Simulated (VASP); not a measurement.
Input of a VASP 6.6.1 run:

Contents of INCAR:

```
PREC = Accurate ; ENCUT = 400
EDIFF = 1E-6 ; ISMEAR = 0
SIGMA = 0.04 ; LREAL = F
LASPH = T ; NELM = 120
ALGO = Normal ; ISIF = 2
LWAVE = F ; LCHARG = T
LDIPOL = T ; IDIPOL = 3
DIPOL = 0.5 0.5 0.406 ; GGA = PE
LELF = T ; LVHAR = T
LVACPOTAV = T ; NBANDS = 46
GGA_COMPAT = F ; NELMDL = -8
```

The input KPOINTS:

```
regular mesh
0
Gamma
  6 6 1
```

The input POSCAR:

```
ZrS2
1.0
    0.0000000286      6.2884977595      0.0000000000
   -5.4459988256     -3.1442488550      0.0000000000
    0.0000000000      0.0000000000     21.5000000000
S Zr
6 3
Direct
    0.6666670000      0.6666670000      0.3375763850
    0.3334708337      0.9999586842      0.3375761667
    1.0001195012      0.3334829489      0.3375764117
    0.3333509884      0.3332525362      0.4748105248
    1.0000372529      0.6667723324      0.4747960692
    0.6668711799      1.0000851141      0.4747982660
    0.3334233082      0.6666836863      0.4061475853
    0.0001065388      0.0000603810      0.4060337345
    0.6667286733      0.3333658070      0.4060512398
```

Potentials or basis: VASP PAW PBE potentials, release 64 (S, Zr_sv).

The run is started by

```console
$ cat potpaw_PBE.64/S/POTCAR potpaw_PBE.64/Zr_sv/POTCAR > POTCAR
$ mpirun -np 1 vasp_std > vasp.out
```

(1) Predict the band gap on the k mesh.

(2) What does it give for the largest force?

Results:

(1) 1.02 eV.

(2) 0.042 eV/Å.

Time and hardware: the PBE single point behind this (9 atoms in its input) took 32 min (wall time) on one MPI rank of Intel Xeon 8259CL. The host was shared, so the time is rough.
